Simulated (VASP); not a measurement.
# NiW7S16 (a cell with a defect) in VASP: notebook, part 2 of 3

VASP 6.6.1.

## (3) Single point, PBEsol+U, collinear spin, ferromagnetic start

Contents of INCAR:

```
  PREC = Accurate
  ENCUT = 350
  EDIFF = 1E-5
  ISMEAR = 0
  SIGMA = 0.03
  LREAL = Auto
  LASPH = T
  NELM = 120
  ALGO = Normal
  ISIF = 2
  LWAVE = F
  LCHARG = F
  ISPIN = 2
  MAGMOM = 4 0 0 0 0 0 0 0 0 0 0 0 0 0 0 0 0 0 0 0 0 0 0 0
  LORBIT = 11
  LMAXMIX = 4
  LDAU = T
  LDAUTYPE = 2
  LDAUL = 2 -1 -1
  LDAUU = 5 0 0
  LDAUJ = 0 0 0
  LDAUPRINT = 1
  GGA = PS
  ISYM = 0
  KPAR = 4
```

Contents of KPOINTS:

```
regular mesh
0
Gamma
  3 3 2
```

Contents of POSCAR:

```
NiW7S16                                 
1.0
    6.3064000000      0.0000000000      0.0000000000
   -3.1532000000      5.4615026064      0.0000000000
    0.0000000000      0.0000000000     12.3230000000
  Ni              W               S             
     1     7    16
Direct
     0.1701332817048739    0.3367371071768500    0.2497707475259187
     0.1712077174938457    0.8353138204299890    0.2496107401948194
     0.6662311401554478    0.3315184007812072    0.2497194117937703
     0.6657642626001783    0.8354948637711430    0.2494660530531108
     0.3312262664211468    0.1661146879105503    0.7495887725907366
     0.3315839704175750    0.6662810608292049    0.7496161577746279
     0.8316546842742583    0.1664608210632319    0.7496070291863938
     0.8312694413447597    0.6660742033891492    0.7495904689472049
     0.1649971401808513    0.3331634756508392    0.6226263373894502
     0.1647810541750765    0.8327379587481297    0.6225860935359211
     0.6643652840711652    0.3324477711647583    0.6225762120001548
     0.6648009095197193    0.8331589801182673    0.6225440574366616
     0.3324799488463876    0.1698684889840807    0.1252932398426595
     0.3333569503662904    0.6657876249289906    0.1241175976132137
     0.8388429490658827    0.1702663573405053    0.1251307861967120
     0.8343651758919880    0.6676934658961663    0.1238904090644190
     0.1650823106837030    0.3331115334856796    0.8765236984395226
     0.1647795872098579    0.8327829264009315    0.8766712638460802
     0.6644403199301968    0.3325788510272447    0.8766353909985639
     0.6649521769651718    0.8331694949339592    0.8766666297246067
     0.3333343103573741    0.1687474774692549    0.3746755237086701
     0.3335285940898893    0.6647003774866039    0.3745640079728405
     0.8392867436301552    0.1697441397640737    0.3739748026407977
     0.8348417806042000    0.6681231112491881    0.3752255685231358
```

Potentials or basis: VASP PAW PBE potentials, release 64 (Ni, W_sv, S).

The run is started by

```
$ cat potpaw_PBE.64/Ni/POTCAR potpaw_PBE.64/W_sv/POTCAR potpaw_PBE.64/S/POTCAR > POTCAR
$ mpirun -np 4 vasp_std > vasp.out
```

OUTCAR:

```text
PREC = Accurate
   ENCUT = 350
   EDIFF = 1E-5
   ISMEAR = 0
   LREAL = Auto
   LASPH = T
   NELM = 120
   ISIF = 2
   ISPIN = 2
   LORBIT = 11
   GGA = PS
   ISYM = 0

 ion  position               nearest neighbor table
   1  0.170  0.337  0.250-  22 2.36  13 2.36  23 2.37  14 2.37  15 2.37  21 2.38   4 3.14   2 3.14
                             3 3.15   3 3.16   2 3.17   4 3.17
   2  0.171  0.835  0.250-  14 2.38  22 2.38  13 2.38  21 2.39  24 2.40  16 2.41   4 3.12   3 3.13
                             1 3.14   1 3.17   3 3.18   4 3.19
   3  0.666  0.332  0.250-  13 2.38  21 2.38  15 2.38  23 2.39  24 2.40  16 2.40   2 3.13   4 3.13
                             1 3.15   1 3.16   4 3.18   2 3.18
   4  0.666  0.835  0.249-  22 2.38  14 2.38  23 2.39  15 2.39  16 2.40  24 2.40   2 3.12   3 3.13
                             1 3.14   1 3.17   3 3.18   2 3.19
   5  0.331  0.166  0.750-  17 2.40  11 2.40   9 2.40  19 2.40  10 2.40  18 2.40   7 3.15   6 3.15
                             8 3.15   8 3.15   6 3.15   7 3.15
   6  0.332  0.666  0.750-  17 2.40   9 2.40  10 2.40  12 2.40  18 2.40  20 2.40   8 3.15   7 3.15
                             5 3.15   5 3.15   7 3.15   8 3.15
   7  0.832  0.166  0.750-  17 2.40   9 2.40  11 2.40  19 2.40  20 2.40  12 2.40   5 3.15   8 3.15
                             6 3.15   6 3.15   8 3.15   5 3.15
   8  0.831  0.666  0.750-  10 2.40  20 2.40  19 2.40  12 2.40  11 2.40  18 2.40   6 3.15   7 3.15
                             5 3.15   5 3.15   7 3.15   6 3.15
   9  0.165  0.333  0.623-   6 2.40   5 2.40   7 2.40
  10  0.165  0.833  0.623-   6 2.40   5 2.40   8 2.40
  11  0.664  0.332  0.623-   5 2.40   7 2.40   8 2.40
  12  0.665  0.833  0.623-   6 2.40   7 2.40   8 2.40
  13  0.332  0.170  0.125-   1 2.36   3 2.38   2 2.38
  14  0.333  0.666  0.124-   1 2.37   2 2.38   4 2.38
[... 8 lines left out ...]
  23  0.839  0.170  0.374-   1 2.37   4 2.39   3 2.39
  24  0.835  0.668  0.375-   2 2.40   3 2.40   4 2.40

IMPORTANT INFORMATION: All symmetrisations will be switched off!
NOSYMM: (Re-)initialisation of all symmetry stuff for point group C_1.

----------------------------------------------------------------------------------------

                                     Primitive cell

  volume of cell :     424.4339

  direct lattice vectors                    reciprocal lattice vectors
     6.306400000  0.000000000  0.000000000     0.158569073  0.091549897  0.000000000
    -3.153200000  5.461502606  0.000000000     0.000000000  0.183099794  0.000000000
     0.000000000  0.000000000 12.323000000     0.000000000  0.000000000  0.081149071

  length of vectors
     6.306400000  6.306400000 12.323000000     0.183099794  0.183099794  0.081149071

  position of ions in fractional coordinates (direct lattice)
     0.170133282  0.336737107  0.249770748
     0.171207717  0.835313820  0.249610740
     0.666231140  0.331518401  0.249719412
     0.665764263  0.835494864  0.249466053
     0.331226266  0.166114688  0.749588773
     0.331583970  0.666281061  0.749616158
[... 16 lines left out ...]
     0.839286744  0.169744140  0.373974803
     0.834841781  0.668123111  0.375225569

  ion indices of the primitive-cell ions
   primitive index   ion index
                 1           1
[... 150 lines left out ...]
  o =  0.8140  v =  0.0094  0.1710  0.0016  0.9851 -0.0173  0.0000  0.0000  0.0000  0.0000  0.0000      0.0000  0.0000  0.0000  0.0000  0.0000  0.0000  0.0000  0.0000  0.0000  0.0000
  o =  0.8803  v =  0.0000  0.0000  0.0000  0.0000  0.0000 -0.9808 -0.0238  0.0440  0.0116 -0.1883      0.0000  0.0000  0.0000  0.0000  0.0000  0.0000  0.0000  0.0000  0.0000  0.0000
  o =  0.8809  v = -0.9800 -0.0248  0.0444  0.0103 -0.1919  0.0000  0.0000  0.0000  0.0000  0.0000      0.0000  0.0000  0.0000  0.0000  0.0000  0.0000  0.0000  0.0000  0.0000  0.0000
  o =  0.8920  v =  0.0000  0.0000  0.0000  0.0000  0.0000  0.1916 -0.0162  0.0843 -0.0195 -0.9775      0.0000  0.0000  0.0000  0.0000  0.0000  0.0000  0.0000  0.0000  0.0000  0.0000
  o =  0.8924  v =  0.1953 -0.0144  0.0836 -0.0167 -0.9769  0.0000  0.0000  0.0000  0.0000  0.0000      0.0000  0.0000  0.0000  0.0000  0.0000  0.0000  0.0000  0.0000  0.0000  0.0000
  o =  0.9250  v =  0.0000  0.0000  0.0000  0.0000  0.0000 -0.0271 -0.0014 -0.9955  0.0005 -0.0911      0.0000  0.0000  0.0000  0.0000  0.0000  0.0000  0.0000  0.0000  0.0000  0.0000
  o =  0.9252  v = -0.0274 -0.0013 -0.9955  0.0005 -0.0906  0.0000  0.0000  0.0000  0.0000  0.0000      0.0000  0.0000  0.0000  0.0000  0.0000  0.0000  0.0000  0.0000  0.0000  0.0000

 number of electron     204.0000016 magnetization       0.0008539

 Free energy of the ion-electron system (eV)
  ---------------------------------------------------
  ext. energy  EPLUGINS =         0.00000000
  ---------------------------------------------------
  free energy    TOTEN  =      -187.01643809 eV

  energy without entropy =     -187.01643484  energy(sigma->0) =     -187.01643646

 E-fermi :   7.0906     XC(G=0): -11.0429

 val. band max:        7.0078853358   @ k =   0.3333  -0.0000   0.5000
 cond. band min:       7.1726784484   @ k =   0.3333  -0.0000   0.0000
 fundamental gap:      0.1647931126
 Fermi energy:         7.0906362814

 spin component 1

 k-point     1 :       0.0000    0.0000    0.0000
  band No.  band energies     occupation
      1     -67.5740      1.00000
      2     -67.5607      1.00000
      3     -67.5557      1.00000
      4     -67.3421      1.00000
      5     -67.3235      1.00000
      6     -67.3233      1.00000
[... 1159 lines left out ...]
    113       9.1465      0.00000
    114       9.4049      0.00000
 Fermi energy:         7.0906362814

 spin component 2

 k-point     1 :       0.0000    0.0000    0.0000
  band No.  band energies     occupation
      1     -67.5740      1.00000
      2     -67.5607      1.00000
      3     -67.5557      1.00000
      4     -67.3421      1.00000
      5     -67.3235      1.00000
      6     -67.3233      1.00000
[... 1159 lines left out ...]
    113       9.1465      0.00000
    114       9.4049      0.00000
 [bands above 114 left out]

------------------------ aborting loop because EDIFF is reached ----------------------------------------

  FORCE on cell =-STRESS in cart. coord.  units (eV):
  Direction    XX          YY          ZZ          XY          YZ          ZX
  --------------------------------------------------------------------------------------
  -------------------------------------------------------------------------------------
  Total       -2.6438999     -2.2182165     -0.5882459     -0.0991192     -0.0735405     -0.0506088
  in kB       -9.9803435     -8.3734496     -2.2205439     -0.3741607     -0.2776047     -0.1910410
  external PRESSURE =      -6.8581123 kB  Pullay stress =       0.0000000 kB

 VOLUME and BASIS-vectors are now :
 -----------------------------------------------------------------------------
  energy-cutoff  :      350.00
  volume of cell :      424.43
      direct lattice vectors                 reciprocal lattice vectors
     6.306400000  0.000000000  0.000000000     0.158569073  0.091549897  0.000000000
    -3.153200000  5.461502606  0.000000000     0.000000000  0.183099794  0.000000000
     0.000000000  0.000000000 12.323000000     0.000000000  0.000000000  0.081149071

 POSITION                                       TOTAL-FORCE (eV/Angst)
 -----------------------------------------------------------------------------------
      0.01113      1.83909      3.07792         0.012404      0.041710     -0.003490
     -1.55421      4.56207      3.07595        -0.135083     -0.052846     -0.014033
      3.15618      1.81059      3.07729         0.009906      0.057516     -0.019395
      1.56409      4.56306      3.07417         0.098835     -0.062938      0.020319
      1.56505      0.90724      9.23718         0.009316     -0.000884      0.001139
     -0.00982      3.63890      9.23752        -0.002874      0.005549      0.002064
[... 16 lines left out ...]
      4.75764      0.92706      4.60849         0.131042      0.087555     -0.153573
      3.15812      3.64896      4.62390        -0.007150     -0.014186     -0.018973
 -----------------------------------------------------------------------------------
    total drift:                               -0.006310     -0.006059      0.008018

  FREE ENERGIE OF THE ION-ELECTRON SYSTEM (eV)
  ---------------------------------------------------
  free  energy   TOTEN  =      -187.0164380929 eV

  energy  without entropy=     -187.0164348360  energy(sigma->0) =     -187.01643646

 total charge

# of ion       s       p       d       tot
------------------------------------------
    1        0.374   0.474   8.599   9.448
    2        2.339   6.339   3.390  12.068
    3        2.339   6.339   3.390  12.068
    4        2.339   6.339   3.390  12.068
    5        2.325   6.338   3.415  12.078
    6        2.325   6.338   3.415  12.077
[... 16 lines left out ...]
   23        1.365   2.293   0.000   3.658
   24        1.356   2.331   0.000   3.687
--------------------------------------------------
tot         38.423  82.019  32.428 152.869

 magnetization (x)

# of ion       s       p       d       tot
------------------------------------------
    1        0.000   0.000   0.001   0.001
    2        0.000   0.000  -0.000  -0.000
    3        0.000   0.000  -0.000  -0.000
    4       -0.000  -0.000  -0.000  -0.000
    5       -0.000   0.000  -0.000  -0.000
    6       -0.000   0.000  -0.000  -0.000
[... 16 lines left out ...]
   23       -0.000  -0.000   0.000  -0.000
   24       -0.000  -0.000   0.000  -0.000
--------------------------------------------------
tot         -0.000  -0.001   0.001   0.000
```

It took 6.6 min on 4 MPI ranks of Intel Xeon Platinum 8488C (Sapphire Rapids), shared host; peak memory 0.68 GiB.

Results:

```
Free energy                                           : -187.0164 eV
Pressure                                              : -0.7 GPa
Largest force                                         : 0.251 eV/Å
Band gap on the k mesh                                : 0.16 eV
Net moment                                            : 0.00 μB per cell
Valence electrons inside the program's atomic spheres : Ni 9.45; W 12.07, 12.08 (each value once); S 3.70, 3.66, 3.69 (each value once)
```

Forces on the atoms (eV/Å):
```
Ni   0.012  0.042 -0.003
W   -0.135 -0.053 -0.014
W    0.010  0.058 -0.019
W    0.099 -0.063  0.020
W    0.009 -0.001  0.001
W   -0.003  0.006  0.002
W   -0.002 -0.012  0.000
W    0.004  0.005  0.002
S   -0.004 -0.010  0.011
S   -0.009  0.001 -0.002
S    0.011  0.022 -0.005
S    0.014 -0.004  0.005
S   -0.143  0.088  0.160
S    0.012 -0.146  0.200
S    0.125  0.079  0.149
S    0.015  0.003  0.033
S   -0.010 -0.008  0.000
S   -0.008  0.001 -0.008
S    0.008  0.013  0.002
S    0.006 -0.004 -0.005
S   -0.131  0.076 -0.167
S   -0.004 -0.167 -0.188
S    0.131  0.088 -0.154
S   -0.007 -0.014 -0.019
```

Stress tensor (GPa, compression positive):
```
-1.00 -0.04 -0.02
-0.04 -0.84 -0.03
-0.02 -0.03 -0.22
```

Eigenvalues of the final occupation matrices:
```tsv
site	spin	trace	eigenvalues
site 1 d	1	4.32	0.81 0.81 0.88 0.89 0.93
site 1 d	2	4.32	0.81 0.81 0.88 0.89 0.93
```

Caveat: the PAW data sets were made with another functional, which shifts forces and pressure a little; spin-orbit coupling is left out, which moves the levels of the heavy elements.

## (4) Single point, PBEsol+U, collinear spin, ferromagnetic start

INCAR: that of step 3 with these lines changed.

```diff
@@ -15,2 +15,3 @@
   LORBIT = 11
+  NUPDOWN = 4
   LMAXMIX = 4
@@ -19,3 +20,3 @@
   LDAUL = 2 -1 -1
-  LDAUU = 5 0 0
+  LDAUU = 7 0 0
   LDAUJ = 0 0 0
```

KPOINTS is that of step 3.

POSCAR is that of step 3.

The run is started by

```
$ cat potpaw_PBE.64/Ni/POTCAR potpaw_PBE.64/W_sv/POTCAR potpaw_PBE.64/S/POTCAR > POTCAR
$ mpirun -np 4 vasp_std > vasp.out
```

It took 10 min on 4 MPI ranks of Intel Xeon Platinum 8488C (Sapphire Rapids), shared host; peak memory 0.69 GiB.

It converged, with:

```
Free energy                                           : -186.1101 eV
Pressure                                              : 0.7 GPa
Largest force                                         : 0.083 eV/Å
Net moment                                            : 4.00 μB per cell
Site moments                                          : Ni +1.42; W +0.30, +0.28, +0.29, +0.01, +0.02 (each value once); S +0.00, +0.14, +0.15, +0.01 (each value once) μB
Valence electrons inside the program's atomic spheres : Ni 9.35; W 12.06, 12.08, 12.07 (each value once); S 3.70, 3.69 (each value once)
```

Forces on the atoms (eV/Å):
```
Ni  -0.010 -0.022 -0.006
W    0.051  0.039 -0.007
W    0.016 -0.081 -0.003
W   -0.071  0.025 -0.002
W    0.007  0.000  0.001
W   -0.003  0.004  0.002
W    0.001 -0.010 -0.001
W    0.005  0.006  0.002
S   -0.004 -0.009  0.014
S   -0.001  0.005  0.005
S    0.010  0.013  0.001
S    0.006  0.000  0.011
S    0.037 -0.015 -0.017
S    0.017  0.025 -0.003
S   -0.032 -0.017 -0.002
S    0.015  0.012  0.010
S   -0.010 -0.006 -0.003
S    0.001  0.005 -0.014
S    0.008  0.004 -0.004
S   -0.003  0.000 -0.011
S    0.014 -0.003 -0.001
S   -0.006  0.040  0.023
S   -0.045 -0.005  0.003
S   -0.002 -0.008  0.004
```

Stress tensor (GPa, compression positive):
```
 0.84 -0.03 -0.05
-0.03  0.96  0.00
-0.05  0.00  0.17
```

Eigenvalues of the final occupation matrices:
```tsv
site	spin	trace	eigenvalues
site 1 d	1	4.96	0.97 0.98 0.98 1.02 1.02
site 1 d	2	3.55	0.40 0.42 0.89 0.91 0.94
```

Caveat: the k points lie up to 0.38 Å⁻¹ apart; the PAW data sets were made with another functional, which shifts forces and pressure a little; spin-orbit coupling is left out, which moves the levels of the heavy elements; the total moment is fixed, so each spin has its own Fermi level.

## (5) Single point, PBEsol+U, collinear spin, ferromagnetic start

INCAR: that of step 4 with these lines changed.

```diff
@@ -20,3 +20,3 @@
   LDAUL = 2 -1 -1
-  LDAUU = 7 0 0
+  LDAUU = 5 0 0
   LDAUJ = 0 0 0
```

Contents of KPOINTS:

```
regular mesh
0
Gamma
  4 4 2
```

POSCAR is that of step 4.

The run is started by

```
$ cat potpaw_PBE.64/Ni/POTCAR potpaw_PBE.64/W_sv/POTCAR potpaw_PBE.64/S/POTCAR > POTCAR
$ mpirun -np 4 vasp_std > vasp.out
```

Wall time 14 min (4 MPI ranks of Intel Xeon Platinum 8488C (Sapphire Rapids), shared host); peak memory 0.93 GiB.

The run converged. Its results:

* Free energy: -186.9647 eV
* Pressure: 0.4 GPa
* Largest force: 0.064 eV/Å
* Net moment: 4.00 μB per cell
* Site moments: Ni +1.32; W +0.30, +0.28, +0.29, +0.01 (each value once); S +0.00, +0.15, +0.16, +0.01 (each value once) μB
* Valence electrons inside the program's atomic spheres: Ni 9.32; W 12.06, 12.08, 12.07 (each value once); S 3.70, 3.68, 3.69 (each value once)

Forces in eV/Å, atoms in the order of the input:
```
Ni   0.002 -0.001 -0.008
W   -0.007  0.036 -0.007
W    0.025 -0.046 -0.004
W   -0.017  0.034 -0.001
W    0.007  0.000  0.001
W   -0.003  0.004  0.002
W    0.002 -0.010 -0.001
W    0.005  0.006  0.002
S   -0.004 -0.009  0.014
S    0.000  0.006 -0.001
S    0.010  0.012 -0.005
S    0.005  0.001  0.005
S   -0.025  0.011 -0.051
S    0.014 -0.056 -0.023
S    0.027  0.009 -0.038
S    0.015  0.009  0.002
S   -0.010 -0.007 -0.004
S    0.002  0.006 -0.009
S    0.008  0.002  0.002
S   -0.004  0.001 -0.005
S   -0.051  0.024  0.030
S   -0.009 -0.039  0.047
S    0.012  0.020  0.040
S   -0.003 -0.011  0.012
```

Stress tensor (GPa, compression positive):
```
 0.46 -0.01 -0.05
-0.01  0.49  0.01
-0.05  0.01  0.28
```

Eigenvalues of the final occupation matrices:
```
    site  spin  trace               eigenvalues
site 1 d     1   4.89  0.96 0.97 0.97 1.00 1.00
site 1 d     2   3.58  0.48 0.49 0.84 0.86 0.91
```

Caveat: the PAW data sets were made with another functional, which shifts forces and pressure a little; spin-orbit coupling is left out, which moves the levels of the heavy elements; the total moment is fixed, so each spin has its own Fermi level. The state reached can hang on the start; a lower one may exist.

## (6) Single point, PBEsol+U, collinear spin, ferromagnetic start

INCAR: that of step 5 with these lines changed.

```diff
@@ -13,5 +13,5 @@
   ISPIN = 2
-  MAGMOM = 4 0 0 0 0 0 0 0 0 0 0 0 0 0 0 0 0 0 0 0 0 0 0 0
+  MAGMOM = 2 0 0 0 0 0 0 0 0 0 0 0 0 0 0 0 0 0 0 0 0 0 0 0
   LORBIT = 11
-  NUPDOWN = 4
+  NUPDOWN = 2
   LMAXMIX = 4
```

Contents of KPOINTS:

```
regular mesh
0
Gamma
  3 3 2
```

POSCAR is that of step 5.

Potentials or basis: VASP PAW PBE potentials, release 64 (Ni, W_sv, S).

The run is started by

```
$ cat potpaw_PBE.64/Ni/POTCAR potpaw_PBE.64/W_sv/POTCAR potpaw_PBE.64/S/POTCAR > POTCAR
$ mpirun -np 4 vasp_std > vasp.out
```

Run time: 13 min. Hardware: 4 MPI ranks of Intel Xeon Platinum 8488C (Sapphire Rapids), shared host; peak memory 0.69 GiB.

It converged, with:

```yaml
Free_energy: -187.0795 eV
Pressure: 0.2 GPa
Largest_force: 0.296 eV/Å
Net_moment: 2.00 μB per cell
Site_moments: Ni +1.12; W +0.04, +0.07, +0.05, +0.00, +0.01 (each value once); S +0.00, +0.07, +0.01, +0.06 (each value once) μB
Valence_electrons_inside_the_program's_atomic_spheres: Ni 9.33; W 12.07, 12.08 (each value once); S 3.70, 3.67, 3.69 (each value once)
```

Forces on the atoms (eV/Å):
```
Ni   0.014  0.008  0.004
W   -0.280 -0.093 -0.021
W    0.036  0.228 -0.021
W    0.256 -0.083  0.011
W   -0.004  0.005  0.001
W   -0.003 -0.008  0.002
W    0.012 -0.004 -0.001
W    0.005  0.006  0.002
S   -0.004 -0.010  0.010
S   -0.002  0.005 -0.007
S    0.010  0.013 -0.010
S    0.006  0.000 -0.001
S   -0.191  0.102  0.091
S    0.002 -0.213  0.120
S    0.185  0.107  0.109
S    0.001 -0.023  0.049
S   -0.010 -0.007  0.000
S    0.000  0.005 -0.003
S    0.008  0.004  0.007
S   -0.003  0.000  0.000
S   -0.202  0.102 -0.113
S   -0.002 -0.212 -0.091
S    0.189  0.108 -0.104
S   -0.021 -0.041 -0.034
```

Stress tensor (GPa, compression positive):
```
 0.22 -0.03 -0.03
-0.03  0.35 -0.01
-0.03 -0.01  0.00
```

Eigenvalues of the final occupation matrices:
| site | spin | trace | eigenvalues |
| --- | --- | --- | --- |
| site 1 d | 1 | 4.80 | 0.95 0.95 0.96 0.97 0.97 |
| site 1 d | 2 | 3.68 | 0.46 0.47 0.90 0.90 0.94 |

Caveat: the k points lie up to 0.38 Å⁻¹ apart; the PAW data sets were made with another functional, which shifts forces and pressure a little; spin-orbit coupling is left out, which moves the levels of the heavy elements; the total moment is fixed, so each spin has its own Fermi level. The state reached can hang on the start; a lower one may exist.

[end of part 2 of 3]
